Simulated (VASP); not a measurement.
Here is a VASP 6.6.1 calculation.

Contents of INCAR:

```
PREC = Accurate
ENCUT = 520
EDIFF = 1E-6
ISMEAR = 0
SIGMA = 0.1
LREAL = F
LASPH = T
NELM = 60
ALGO = Normal
ISIF = 2
LWAVE = F
LCHARG = F
GGA = PE
NBANDS = 55
```

Contents of KPOINTS:

```
Automatic mesh
0
Gamma
  8 8 6
```

POSCAR

```
CrSi8Mo3
1.0
    4.5096725438      0.0000000000      0.0000000000
    0.0000000000      4.5096725438      0.0000000000
    0.0000000000      0.0000000000      7.7968969899
Cr Si Mo
1 8 3
Direct
    0.0000000000      0.0000000000      0.5000000000
    0.0000000000      0.5000000000      0.6615475082
    0.0000000000      0.0000000000      0.1702969976
    0.5000000000      0.5000000000      0.1657772643
    0.5000000000      0.0000000000      0.6615475082
    0.0000000000      0.5000000000      0.3384524918
    0.0000000000      0.0000000000      0.8297030024
    0.5000000000      0.5000000000      0.8342227357
    0.5000000000      0.0000000000      0.3384524918
    0.0000000000      0.5000000000      0.0000000000
    0.5000000000      0.5000000000      0.5000000000
    0.5000000000      0.0000000000      0.0000000000
```

Potentials or basis: VASP PAW PBE potentials, release 64 (Cr_pv, Si, Mo_sv).

Launch:

```console
$ cat potpaw_PBE.64/Cr_pv/POTCAR potpaw_PBE.64/Si/POTCAR potpaw_PBE.64/Mo_sv/POTCAR > POTCAR
$ mpirun -np 1 vasp_std > vasp.out
```

Task: Predict the band gap on the k mesh.

Result: Zero (bands 43 and 44 overlap by 0.77 eV).

Task: What does it give for the pressure?

Result: 0.2 GPa.

Forces on the atoms (eV/Å):
```
Cr   0.000  0.000  0.000
Si   0.000  0.000 -0.001
Si   0.000  0.000  0.009
Si   0.000  0.000  0.004
Si   0.000  0.000 -0.001
Si   0.000  0.000  0.001
Si   0.000  0.000 -0.009
Si   0.000  0.000 -0.004
Si   0.000  0.000  0.001
Mo   0.000  0.000  0.000
Mo   0.000  0.000  0.000
Mo   0.000  0.000  0.000
```

Caveat: the run has no spin polarisation. Spin polarisation is off, so any magnetic state and its effect on volume and gap are missing.

Timing: the PBE single point behind this (12 atoms in its input) took 8.5 min of wall time on one MPI rank of Intel Xeon Platinum 8259CL (Skylake/Cascade Lake). The host was shared with other jobs.
